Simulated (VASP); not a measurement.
# SBr3 (I4/mmm) in VASP: further runs

Runs on SBr3. Level: PBE. Tasks: single point.

Program: VASP 6.6.1. These are calculated values, not measurements. Logs are shortened: lines on timing, memory, paths and dates and some standing lists are left out, and cuts for length are marked.

## Step 1: The cell of the first run

The structure is tetragonal, space group I4/mmm (No. 139). The conventional cell has a = 3.804 Å, b = 3.804 Å, c = 15.910 Å, α = 90.00°, β = 90.00°, γ = 90.00°. Within 3.5 Å of Br (site symmetry 4/mmm) lie 4 S at 2.69 Å. Br (site symmetry -4m2) has 4 Br at 2.69 Å within 3.5 Å. S (site symmetry 4/mmm) has 4 Br at 2.69 Å within 3.5 Å.

## Step 2: Single point, PBE

INCAR reads:

```
SYSTEM = SBr3
PREC = Accurate ; ENCUT = 520
EDIFF = 1E-7 ; ISMEAR = -1
SIGMA = 0.05 ; LREAL = .FALSE.
LASPH = .TRUE. ; NELM = 100
ALGO = Normal ; ISIF = 2
LWAVE = .FALSE. ; LCHARG = .FALSE.
GGA = PE ; NBANDS = 22
```

KPOINTS reads:

```
Automatic mesh
0
G
  10 10 10
  0 0 0
```

POSCAR reads:

```
SBr3
1.0
   -1.9018850422      1.9018850422      7.9548661379
    1.9018850422     -1.9018850422      7.9548661379
    1.9018850422      1.9018850422     -7.9548661379
Br S
3 1
Direct
    0.5000000000      0.5000000000      0.0000000000
    0.2500000000      0.7500000000      0.5000000000
    0.7500000000      0.2500000000      0.5000000000
    0.0000000000      0.0000000000      0.0000000000
```

Potentials or basis: VASP PAW PBE potentials, release 64 (Br, S).

The run is started by

```sh
cat potpaw_PBE.64/Br/POTCAR potpaw_PBE.64/S/POTCAR > POTCAR
mpirun -np 1 vasp_std > vasp.out
```

OUTCAR:

```text
SYSTEM = SBr3
   PREC = Accurate
   ENCUT = 520
   EDIFF = 1E-7
   ISMEAR = -1
   LREAL = .FALSE.
   LASPH = .TRUE.
   NELM = 100
   ISIF = 2
   GGA = PE

 ion  position               nearest neighbor table
   1  0.500  0.500  0.000-   4 2.69   4 2.69   4 2.69   4 2.69
   2  0.250  0.750  0.500-   3 2.69   3 2.69   3 2.69   3 2.69
   3  0.750  0.250  0.500-   2 2.69   2 2.69   2 2.69   2 2.69
   4  0.000  0.000  0.000-   1 2.69   1 2.69   1 2.69   1 2.69

  LATTYP: Found a body centered tetragonal cell.
 ALAT       =     3.8037700844
 C/A-ratio  =     4.1826219574

  Lattice vectors:

 A1 = (  -1.9018850422,   1.9018850422,   7.9548661379)
 A2 = (   1.9018850422,  -1.9018850422,   7.9548661379)
 A3 = (   1.9018850422,   1.9018850422,  -7.9548661379)

Analysis of symmetry for initial positions (statically):
=====================================================================
 Subroutine PRICEL returns:
 Original cell was already a primitive cell.

 Routine SETGRP: Setting up the symmetry group for a
 body centered tetragonal supercell.

 Subroutine GETGRP returns: Found 16 space group operations
 (whereof 16 operations were pure point group operations)
 out of a pool of 16 trial point group operations.

The static configuration has the point symmetry D_4h.

Analysis of symmetry for dynamics (positions and initial velocities):
=====================================================================
 Subroutine PRICEL returns:
 Original cell was already a primitive cell.

 Routine SETGRP: Setting up the symmetry group for a
 body centered tetragonal supercell.

 Subroutine GETGRP returns: Found 16 space group operations
 (whereof 16 operations were pure point group operations)
 out of a pool of 16 trial point group operations.

The dynamic configuration has the point symmetry D_4h.

 Subroutine INISYM returns: Found 16 space group operations
 (whereof 16 operations are pure point group operations),
 and found     1 'primitive' translations

----------------------------------------------------------------------------------------

                                     Primitive cell

  volume of cell :     115.0963

  direct lattice vectors                    reciprocal lattice vectors
    -1.901885042  1.901885042  7.954866138     0.000000000  0.262897067  0.062854609
     1.901885042 -1.901885042  7.954866138     0.262897067  0.000000000  0.062854609
     1.901885042  1.901885042 -7.954866138     0.262897067  0.262897067  0.000000000

  length of vectors
     8.397275076  8.397275076  8.397275076     0.270306437  0.270306437  0.371792598

  position of ions in fractional coordinates (direct lattice)
     0.500000000  0.500000000  0.000000000
     0.250000000  0.750000000  0.500000000
     0.750000000  0.250000000  0.500000000
     0.000000000  0.000000000  0.000000000

  ion indices of the primitive-cell ions
   primitive index   ion index
                 1           1
                 2           2
                 3           3
                 4           4

----------------------------------------------------------------------------------------

 KPOINTS: Automatic mesh

Automatic generation of k-mesh.
 Grid dimensions read from file:
 generate k-points for:   10   10   10

 Generating k-lattice:

  Cartesian coordinates                     Fractional coordinates (reciprocal lattice)
     0.000000000  0.026289707  0.006285461     0.100000000  0.000000000 -0.000000000
     0.026289707  0.000000000  0.006285461     0.000000000  0.100000000 -0.000000000
     0.026289707  0.026289707  0.000000000     0.000000000  0.000000000  0.100000000

  Length of vectors
     0.027030644  0.027030644  0.037179260

  Shift w.r.t. Gamma in fractional coordinates (k-lattice)
     0.000000000  0.000000000  0.000000000

 Subroutine IBZKPT returns following result:
 ===========================================

 Found    102 irreducible k-points:

 Following reciprocal coordinates:
            Coordinates               Weight
  0.000000  0.000000  0.000000      1.000000
  0.100000 -0.000000  0.000000      8.000000
  0.200000 -0.000000  0.000000      8.000000
  0.300000  0.000000  0.000000      8.000000
  0.400000  0.000000 -0.000000      8.000000
  0.500000  0.000000 -0.000000      4.000000
[... 16 lines left out ...]
  0.300000  0.300000  0.000000      8.000000
  0.400000  0.300000  0.000000     16.000000
 [... further k-points ...]
   k-points           NKPTS =    102   k-points in BZ     NKDIM =    102   number of bands    NBANDS=     22
   number of dos      NEDOS =    301   number of ions     NIONS =      4
   total plane-waves  NPLWV = 262144
   dimension x,y,z NGX =    64 NGY =   64 NGZ =   64
   dimension x,y,z NGXF=   128 NGYF=  128 NGZF=  128
   ions per type =               3   1
   NGX,Y,Z   is equivalent  to a cutoff of  12.67, 12.67, 12.67 a.u.
   NGXF,Y,Z  is equivalent  to a cutoff of  25.34, 25.34, 25.34 a.u.
 SYSTEM =  SBr3
   PREC   = accura    normal or accurate (medium, high low for compatibility)
   ISTART =      0    job   : 0-new  1-cont  2-samecut
   ICHARG =      2    charge: 1-file 2-atom 10-const
   ISPIN  =      1    spin polarized calculation?
   LNONCOLLINEAR =      F non collinear calculations
   LSORBIT =      F    spin-orbit coupling
   LASPH  =      T    aspherical Exc in radial PAW
   ENCUT  =  520.0 eV  38.22 Ry    6.18 a.u.  15.61 15.61 15.61*2*pi/ulx,y,z
   NELM   =    100;   NELMIN=  2; NELMDL= -5     # of ELM steps
   EDIFF  = 0.1E-06   stopping-criterion for ELM
   LREAL  =      F    real-space projection
   EDIFFG = 0.1E-05   stopping-criterion for IOM
   NSW    =      0    number of steps for IOM
   IBRION =     -1    ionic relax: 0-MD 1-quasi-New 2-CG
   NFREE  =      0    steps in history (QN), initial steepest desc. (CG)
   ISIF   =      2    stress and relaxation
   ISYM   =      2    0-nonsym 1-usesym 2-fastsym
   POTIM  = 0.5000    time-step for ionic-motion
   TEBEG  =    0.0;   TEEND  =   0.0 temperature during run
   PSTRESS=    0.0 pullay stress
   NELECT =      27.0000    total number of electrons
   NUPDOWN=      -1.0000    fix difference up-down
   EMIN   =  10.00;   EMAX   =-10.00  energy-range for DOS
   EFERMI =   0.00;   METHOD = LEGACY
   ISMEAR =    -1;   SIGMA  =   0.05  broadening in eV -4-tet -1-fermi 0-gaus
   EFERMI_NEDOS =   21; number of points for ismear=-14 and -15
   IALGO  =     38    algorithm
   IMIX   =      4    mixing-type and parameters
     AMIX     =   0.40;   BMIX     =  1.00
     AMIX_MAG =   1.60;   BMIX_MAG =  1.00
  volume/ion in A,a.u.               =      28.77       194.18
  Fermi-wavevector in a.u.,A,eV,Ry     =   1.009661  1.907983 13.869990  1.019416
  Thomas-Fermi vector in A             =   2.142603
   LORBIT       =      0    0 simple, 1 ext, 2 COOP (PROOUT), +10 PAW based schemes
   GGA     = PE    functional components
   LHFCALC =     F    Hartree Fock is set to
   AEXX    =    0.0000 exact exchange contribution
   IVDW    =     0    specifies the selected vdW correction
   LEPSILON=     F    determine dielectric tensor
   LRPA    =     F    only Hartree local field effects (RPA)
 non-spin polarized calculation
  energy-cutoff  :      520.00
  volume of cell :      115.10
 maximum number of plane-waves:      3124
   NGX = 31   NGY = 31   NGZ = 31

 number of electron      26.9999998 magnetization

 Free energy of the ion-electron system (eV)
  ---------------------------------------------------
  ext. energy  EPLUGINS =         0.00000000
  ---------------------------------------------------
  free energy    TOTEN  =        -7.25731907 eV

  energy without entropy =       -7.23269917  energy(sigma->0) =       -7.24500912

 E-fermi :   1.7057     XC(G=0):  -8.3714

 val. band max:        1.6713072063   @ k =  -0.4000   0.4000   0.4000
 cond. band min:       1.7264836994   @ k =  -0.4000   0.4000   0.2000
 fundamental gap:      0.0551764931
 Fermi energy:         1.7057403586

 k-point     1 :       0.0000    0.0000    0.0000
  band No.  band energies     occupation
      1     -15.7119      2.00000
      2     -14.4236      2.00000
      3     -11.3914      2.00000
      4      -8.7689      2.00000
      5      -3.6753      2.00000
      6      -3.6753      2.00000
[... 14 lines left out ...]
     21      11.1391      0.00000
     22      11.1821      0.00000

 k-point     2 :       0.1000   -0.0000    0.0000
  band No.  band energies     occupation
      1     -15.6363      2.00000
      2     -14.3683      2.00000
      3     -11.5534      2.00000
      4      -8.9309      2.00000
      5      -3.5807      2.00000
      6      -3.5553      2.00000
[... 14 lines left out ...]
     21      11.1968      0.00000
     22      11.1996      0.00000

 k-point     3 :       0.2000   -0.0000    0.0000
  band No.  band energies     occupation
      1     -15.4118      2.00000
      2     -14.2122      2.00000
      3     -11.9931      2.00000
      4      -9.3475      2.00000
      5      -3.2981      2.00000
      6      -3.2130      2.00000
[... 14 lines left out ...]
     21      10.7892      0.00000
     22      11.2865      0.00000

 k-point     4 :       0.3000    0.0000    0.0000
  band No.  band energies     occupation
      1     -15.0459      2.00000
      2     -13.9892      2.00000
      3     -12.6060      2.00000
      4      -9.8618      2.00000
      5      -2.8312      2.00000
      6      -2.6836      2.00000
[... 14 lines left out ...]
     21      10.4757      0.00000
     22      11.0136      0.00000

 k-point     5 :       0.4000    0.0000   -0.0000
  band No.  band energies     occupation
      1     -14.5524      2.00000
      2     -13.7731      2.00000
      3     -13.2863      2.00000
      4     -10.2943      2.00000
      5      -2.1875      2.00000
      6      -1.9979      2.00000
[... 14 lines left out ...]
     21      10.8899      0.00000
     22      11.2687      0.00000

 k-point     6 :       0.5000    0.0000   -0.0000
  band No.  band energies     occupation
      1     -13.9557      2.00000
      2     -13.9535      2.00000
      3     -13.6762      2.00000
      4     -10.4682      2.00000
      5      -1.3889      2.00000
      6      -1.3817      2.00000
[... 14 lines left out ...]
     21      12.5017      0.00000
     22      12.6157      0.00000

 k-point     7 :       0.1000    0.1000    0.0000
  band No.  band energies     occupation
      1     -15.5618      2.00000
      2     -14.3146      2.00000
      3     -11.6930      2.00000
      4      -9.0631      2.00000
      5      -3.9116      2.00000
      6      -3.0216      2.00000
[... 324 lines left out ...]
      6      -3.2975      2.00000
[... 14 lines left out ...]
     21      10.6415      0.00000
     22      11.3250      0.00000

 k-point    21 :      -0.3000    0.2000    0.0000
  band No.  band energies     occupation
      1     -14.7952      2.00000
      2     -13.8326      2.00000
      3     -12.7580      2.00000
      4      -9.8968      2.00000
      5      -4.5712      2.00000
      6      -3.5212      2.00000
[... 14 lines left out ...]
     21      10.3188      0.00000
     22      10.7132      0.00000

 k-point    22 :      -0.2000    0.2000    0.0000
  band No.  band energies     occupation
      1     -15.1321      2.00000
      2     -14.0248      2.00000
      3     -12.3432      2.00000
      4      -9.6121      2.00000
      5      -4.4510      2.00000
      6      -3.4074      2.00000
[... 14 lines left out ...]
     21       9.5139      0.00000
     22      11.1743      0.00000

 k-point    23 :       0.3000    0.3000    0.0000
  band No.  band energies     occupation
      1     -14.4988      2.00000
      2     -13.6786      2.00000
      3     -12.9783      2.00000
      4      -9.9623      2.00000
      5      -5.0061      2.00000
      6      -3.9497      2.00000
[... 14 lines left out ...]
     21      10.8169      0.00000
     22      11.0480      0.00000

 k-point    24 :       0.4000    0.3000    0.0000
  band No.  band energies     occupation
      1     -14.1217      2.00000
      2     -13.5394      2.00000
      3     -13.3049      2.00000
      4     -10.0446      2.00000
      5      -5.0576      2.00000
      6      -4.0821      2.00000
[... 14 lines left out ...]
     21      10.8623      0.00000
     22      11.0271      0.00000

 [... further k-points ...]

------------------------ aborting loop because EDIFF is reached ----------------------------------------

  FORCE on cell =-STRESS in cart. coord.  units (eV):
  Direction    XX          YY          ZZ          XY          YZ          ZX
  --------------------------------------------------------------------------------------
  -------------------------------------------------------------------------------------
  Total        2.7707376      2.7707376      0.2499336      0.0000000      0.0000000      0.0000000
  in kB       38.5695516     38.5695516      3.4791561      0.0000000      0.0000000      0.0000000
  external PRESSURE =      26.8727531 kB  Pullay stress =       0.0000000 kB

 VOLUME and BASIS-vectors are now :
 -----------------------------------------------------------------------------
  energy-cutoff  :      520.00
  volume of cell :      115.10
      direct lattice vectors                 reciprocal lattice vectors
    -1.901885042  1.901885042  7.954866138     0.000000000  0.262897067  0.062854609
     1.901885042 -1.901885042  7.954866138     0.262897067  0.000000000  0.062854609
     1.901885042  1.901885042 -7.954866138     0.262897067  0.262897067  0.000000000

 POSITION                                       TOTAL-FORCE (eV/Angst)
 -----------------------------------------------------------------------------------
      0.00000      0.00000      7.95487         0.000000      0.000000      0.000000
      1.90189      0.00000      3.97743         0.000000     -0.000000      0.000000
      0.00000      1.90189      3.97743        -0.000000      0.000000     -0.000000
      0.00000      0.00000      0.00000         0.000000      0.000000      0.000000
 -----------------------------------------------------------------------------------
    total drift:                               -0.000000     -0.000000     -0.000000

  FREE ENERGIE OF THE ION-ELECTRON SYSTEM (eV)
  ---------------------------------------------------
  free  energy   TOTEN  =        -7.2573190653 eV

  energy  without entropy=       -7.2326991730  energy(sigma->0) =       -7.24500912
```

Run time: 23 min. Hardware: 1 thread of Oxide Virtual Turin-like, shared host; peak memory 0.64 GiB.

What came out:

```
Free energy            : -7.2573 eV
Pressure               : 2.7 GPa
Band gap on the k mesh : zero (an odd number of electrons rules out a gap without spin polarisation)
```

Levels at points of the mesh, in eV from the Fermi level:
```csv
k point,band 9,band 10,band 11,band 12,band 13,band 14,band 15,band 16,band 17,band 18
"(0.00, 0.00, 0.00)",-4.35,-3.32,-0.70,0.29,1.20,1.20,2.10,2.10,4.52,4.61
"(0.50, 0.00, 0.00)",-2.87,-2.86,-2.74,-2.40,-2.12,-1.45,-1.39,-1.15,7.22,7.31
"(0.50, 0.50, 0.00)",-2.47,-2.44,-2.33,-0.82,2.55,2.55,3.33,3.33,5.85,6.14
"(0.50, 0.50, 0.50)",-4.35,-3.77,-0.70,0.28,1.20,1.20,2.09,2.09,4.57,5.11
```

Caveat: an odd number of electrons without spin polarisation forces a metal; a magnetic or distorted state may lie lower.

## Step 3: Single point, PBE

This run uses another cell than the first one, of 29.39 Å³/atom.

INCAR reads:

```
  PREC = Accurate
  ENCUT = 520
  EDIFF = 1E-7
  ISMEAR = -1
  SIGMA = 0.05
  LREAL = False
  LASPH = True
  NELM = 80
  ALGO = Normal
  ISIF = 2
  LWAVE = False
  LCHARG = False
  GGA = PE
  NBANDS = 22
```

KPOINTS reads:

```
regular mesh
0
Gamma
  10 10 10
```

POSCAR reads:

```
SBr3
1.0
   -1.9152790401      1.9152790401      8.0108881677
    1.9152790401     -1.9152790401      8.0108881677
    1.9152790401      1.9152790401     -8.0108881677
Br S
3 1
Direct
    0.5000000000      0.5000000000      0.0000000000
    0.2500000000      0.7500000000      0.5000000000
    0.7500000000      0.2500000000      0.5000000000
    0.0000000000      0.0000000000      0.0000000000
```

Potentials or basis: VASP PAW PBE potentials, release 64 (Br, S).

The run is started by

```sh
cat potpaw_PBE.64/Br/POTCAR potpaw_PBE.64/S/POTCAR > POTCAR
mpirun -np 1 vasp_std > vasp.out
```

Run time: 21 min. Hardware: 1 thread of Oxide Virtual Turin-like, shared host; peak memory 0.65 GiB.

The run converged. Its results:

```yaml
Free_energy: -7.2915 eV
Pressure: 1.8 GPa
Band_gap_on_the_k_mesh: zero (an odd number of electrons rules out a gap without spin polarisation)
```

Stress tensor (GPa, compression positive):
```
2.50 0.00 0.00
0.00 2.50 0.00
0.00 0.00 0.31
```

Levels at points of the mesh, in eV from the Fermi level:
```csv
k point,band 11,band 12,band 13,band 14,band 15,band 16
"(0.00, 0.00, 0.00)",-0.68,0.29,1.16,1.16,2.03,2.03
"(0.50, 0.00, 0.00)",-2.66,-2.33,-2.10,-1.39,-1.36,-1.08
"(0.50, 0.50, 0.00)",-2.26,-0.77,2.46,2.46,3.22,3.22
"(0.50, 0.50, 0.50)",-0.68,0.28,1.16,1.16,2.03,2.03
```

Caveat: an odd number of electrons without spin polarisation forces a metal; a magnetic or distorted state may lie lower.

## Step 4: Single point, PBE

This run uses another cell than the first one, of 30.00 Å³/atom.

INCAR reads:

```
PREC = Accurate
ENCUT = 520
EDIFF = 1E-7
ISMEAR = -1
SIGMA = 0.05
LREAL = False
LASPH = True
NELM = 100
ALGO = Normal
ISIF = 2
LWAVE = False
LCHARG = True
GGA = PE
LELF = True
LVHAR = True
NBANDS = 22
```

KPOINTS reads:

```
Automatic mesh
0
Gamma
  10 10 10
```

POSCAR reads:

```
SBr3
1.0
   -1.9284882785      1.9284882785      8.0661374182
    1.9284882785     -1.9284882785      8.0661374182
    1.9284882785      1.9284882785     -8.0661374182
Br S
3 1
Direct
    0.5000000000      0.5000000000      0.0000000000
    0.2500000000      0.7500000000      0.5000000000
    0.7500000000      0.2500000000      0.5000000000
    0.0000000000      0.0000000000      0.0000000000
```

The run is started by

```sh
cat potpaw_PBE.64/Br/POTCAR potpaw_PBE.64/S/POTCAR > POTCAR
mpirun -np 1 vasp_std > vasp.out
```

Wall time 23 min (1 thread of Oxide Virtual Turin-like, shared host); peak memory 0.61 GiB.

Results (log left out):

```
Free energy            : -7.3123 eV
Pressure               : 1.0 GPa
Band gap on the k mesh : zero (an odd number of electrons rules out a gap without spin polarisation)
```

Stress tensor (GPa, compression positive):
```
1.29 0.00 0.00
0.00 1.29 0.00
0.00 0.00 0.27
```

Levels at points of the mesh, in eV from the Fermi level:
```tsv
k point	band 11	band 12	band 13	band 14	band 15	band 16	band 17	band 18
(0.00, 0.00, 0.00)	-0.66	0.29	1.12	1.12	1.97	1.97	4.68	4.87
(0.50, 0.00, 0.00)	-2.60	-2.27	-2.08	-1.34	-1.33	-1.03	7.30	7.39
(0.50, 0.50, 0.00)	-2.19	-0.72	2.37	2.37	3.12	3.12	6.06	6.32
(0.50, 0.50, 0.50)	-0.65	0.28	1.12	1.12	1.97	1.97	4.84	5.33
```

Caveat: an odd number of electrons without spin polarisation forces a metal; a magnetic or distorted state may lie lower.

(Part 1 of 2 ends here.)

The gap in the log of VASP goes by the Fermi energy; the results here count the filled bands.